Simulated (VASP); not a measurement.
Set up this calculation in VASP 6.6.1, as the native input.

```
Task                   : single point
Functional             : revPBE
Dispersion             : D3(BJ)
Potentials or basis    : VASP PAW PBE potentials, release 64 (B, As)
Cutoff                 : 420 eV
k mesh                 : 12 × 12 × 1
Occupations            : gaussian, width 0.04 eV
Spin                   : no spin polarisation
Dipole correction      : yes
Further INCAR settings : ALGO = Normal; EDIFF = 1e-06; NBANDS = 11; NELMDL = -8
```

The structure of BAs lies in POSCAR:

```
BAs
1.0
    3.3406059672      0.0000000000      0.0000000000
   -1.6703029836      2.8930496316      0.0000000000
    0.0000000000      0.0000000000     21.3200000000
B As
1 1
Direct
    0.3333333333      0.6666666667      0.6441022343
    0.0000000000      0.0000000000      0.6393710614
```

The input as run:

INCAR

```
  PREC = Accurate
  ENCUT = 420
  EDIFF = 1E-6
  ISMEAR = 0
  SIGMA = 0.04
  LREAL = False
  LASPH = True
  NELM = 120
  ALGO = Normal
  ISIF = 2
  LWAVE = False
  LCHARG = False
  LDIPOL = True
  IDIPOL = 3
  DIPOL = 0.5 0.5 0.642
  GGA = RE
  IVDW = 12
  NBANDS = 11
  GGA_COMPAT = False
  NELMDL = -8
```

KPOINTS

```
Automatic mesh
0
Gamma
  12 12 1
```

Potentials or basis: VASP PAW PBE potentials, release 64 (B, As).

The run is started by

```bash
$ cat potpaw_PBE.64/B/POTCAR potpaw_PBE.64/As/POTCAR > POTCAR
$ mpirun -np 1 vasp_std > vasp.out
```

Results of the run:

```yaml
Largest_force: 0.087 eV/Å
Band_gap_on_the_k_mesh: 0.76 eV
Dispersion_energy_per_atom: -0.281 eV
```

Caveat: semilocal functionals underestimate gaps, and a narrow one can read as zero; the PAW data sets were made with another functional, which shifts forces and pressure a little.

Run time: 45 s on 1 thread of Intel Xeon 8481C, on a shared host, peak memory 0.28 GiB.
